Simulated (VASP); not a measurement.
Set up this calculation in VASP 6.6.1, as the native input.

```yaml
Task: single point
Functional: PBE
Potentials_or_basis: VASP PAW PBE potentials, release 64 (Te)
Cutoff: 500 eV
k_mesh: 6 × 6 × 4
Occupations: gaussian, width 0.05 eV
Spin: no spin polarisation
Dipole_correction: no
Further_INCAR_settings: ALGO = Normal; EDIFF = 1e-06; NBANDS = 16
```

The structure of Te lies in POSCAR:

```
Te
1.0
    4.5437695503      0.0000000000      0.0000000000
   -2.2718847752      3.9350198595      0.0000000000
    0.0000000000      0.0000000000      5.8926931795
Te
3
Direct
    0.2681045764      0.0000000000      0.8333333333
    0.0000000000      0.2681045764      0.1666666667
    0.7318954236      0.7318954236      0.5000000000
```

These files were run (other wordings do the same):

INCAR

```
ALGO     = Normal         # electronic algorithm
EDIFF    = 1E-6           # SCF threshold, eV
ENCUT    = 500            # plane-wave cutoff, eV
GGA      = PE             # functional
GGA_COMPAT= F            
ISIF     = 2              # what is computed and relaxed
ISMEAR   = 0              # smearing method
LASPH    = T              # aspherical terms in the spheres
LCHARG   = F              # write CHGCAR
LREAL    = F              # projectors in reciprocal space
LWAVE    = F              # write WAVECAR
NBANDS   = 16             # bands
NELM     = 120            # most SCF steps
PREC     = Accurate       # precision mode
SIGMA    = 0.05           # smearing width, eV
```

KPOINTS

```
k-points
0
Gamma
  6 6 4
```

Potentials or basis: VASP PAW PBE potentials, release 64 (Te).

Command:

```bash
$ cat potpaw_PBE.64/Te/POTCAR > POTCAR
$ mpirun -np 1 vasp_std > vasp.out
```

Results of the run:

| Item | Value |
| --- | --- |
| Pressure | 0.2 GPa |
| Largest force | 0.011 eV/Å |
| Band gap on the k mesh | 0.29 eV |

Caveat: spin-orbit coupling is left out, which moves the levels of the heavy elements.

Wall time 35 s on 1 thread of Intel Xeon 8481C, with other jobs on the host, peak memory 0.24 GiB.
